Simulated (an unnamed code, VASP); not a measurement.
**Cu in VASP and in the unnamed code**

```
Cu
1.0
     3.74544    0.00000    0.00285
     0.00000    3.74544    0.00000
    -1.87148    0.00000    1.57759
Cu
2
Cartesian
  0.0000 0.0000 0.0000
  1.8727 1.8727 0.0014
```

Change from the starting cell: band edges of the strained film's bulk.

Alike in both runs: task single point; functional LDA; k mesh 9 × 9 × 21; occupations gaussian, width 0.1 eV; no spin polarisation.

```csv
,VASP,unnamed code
version,VASP 6.6.1,unnamed code
potentials or method,"VASP PAW LDA potentials, release 64 (Cu_sv_GW)","scalar-relativistic, plane waves, PAW"
plane-wave cutoff (eV),820,420
valence electrons in the cell,38,38
```

The unnamed code gave:

```
gap on the k mesh at the Fermi level (eV)                     : none
pressure (GPa)                                                : -2.5
traceless stress, the component that is largest in VASP (GPa) : 2.60
```

**Question.** Which values does VASP return?

**Answer.** gap on the k mesh at the Fermi level (eV): none; pressure (GPa): -3.3; traceless stress, the component that is largest in VASP (GPa): 2.64.

LDA's correlation is that of Perdew and Zunger in VASP and of Perdew and Wang (1992) in the unnamed code. A gap of «none» marks a metal or a gap that the smearing closes.

Run times:

|  | VASP | unnamed code |
| --- | --- | --- |
| wall time | not given | 3.8 s |
| run on | 1 core | 4 threads |
| processor | Intel Xeon 6975P-C (Granite Rapids) | Arm Neoverse V2 |
| launch command | `mpirun -np 1 vasp_std > vasp.out` | `dft run input.yaml --threads 4 --pin off --max-ram 8192MiB --backend cpu --events-out ev --progress --plain --runs-dir out` |

Each run was timed once on a host shared with other jobs, which can slow it. A run may also have computed things that aren't shown. The unnamed code was a development build. These times show the scale of the cost.
